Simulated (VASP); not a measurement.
Cu2O: single point with PBE

**Experimental background.**

From “Importance of surface oxygen vacancies for ultrafast hot carrier relaxation and transport in Cu2O”, 2021, arxiv:2103.03167, for a bulk crystal of Cu2O: band gap 2.17 eV (direct).

The system is Cu2O.

```
Cu O
1.0
     4.29824    0.00000    0.00000
     0.00000    4.29824    0.00000
     0.00000    0.00000    4.29824
Cu O
4 2
Direct
  0.25000 0.25000 0.25000
  0.25000 0.75000 0.75000
  0.75000 0.75000 0.25000
  0.75000 0.25000 0.75000
  0.00000 0.00000 0.00000
  0.50000 0.50000 0.50000
```

```json
{"Program": "VASP 6.6.1", "Task": "single point", "Functional": "PBE", "Potentials or basis": "VASP PAW PBE potentials, release 64 (Cu, O)", "Cutoff": "600 eV", "k mesh": "8 × 8 × 8", "Occupations": "gaussian, width 0.02 eV", "Spin": "no spin polarisation"}
```

```yaml
Pressure: 0.6 GPa
Band_gap_on_the_k_mesh: 0.48 eV
```

Levels at points of the mesh, in eV from the valence-band top:
| k point | band 26 | band 27 | band 28 | band 29 | band 30 | band 31 |
| --- | --- | --- | --- | --- | --- | --- |
| (0.00, 0.00, 0.00) | 0.00 | 0.00 | 0.00 | 0.48 | 1.34 | 1.34 |
| (0.50, 0.00, 0.00) | -1.15 | -0.38 | -0.38 | 2.21 | 2.21 | 4.25 |
| (0.50, 0.50, 0.00) | -1.16 | -0.63 | -0.63 | 1.91 | 1.91 | 3.81 |
| (0.50, 0.50, 0.50) | -0.55 | -0.55 | -0.55 | 2.51 | 2.51 | 2.51 |

Wall time 2.8 min on 1 thread of Intel Xeon 8259CL, with other jobs on the host, peak memory 0.26 GiB.

Measured gap of Cu2O: 2.17 eV (direct; quoted in “Importance of surface oxygen vacancies for ultrafast hot carrier relaxation and transport in Cu2O”, 2021, arxiv:2103.03167). This calculation gives 0.48 eV (-1.69 eV). So large a miss can be the level of theory's own, or it may mean another phase, state or a wrong row. The value is that of PBE on a finite k mesh, which can miss the band edges, without temperature or zero-point motion. Semilocal functionals fall short of measured gaps as a rule.

Caveat: semilocal functionals underestimate gaps, and a narrow one can read as zero.
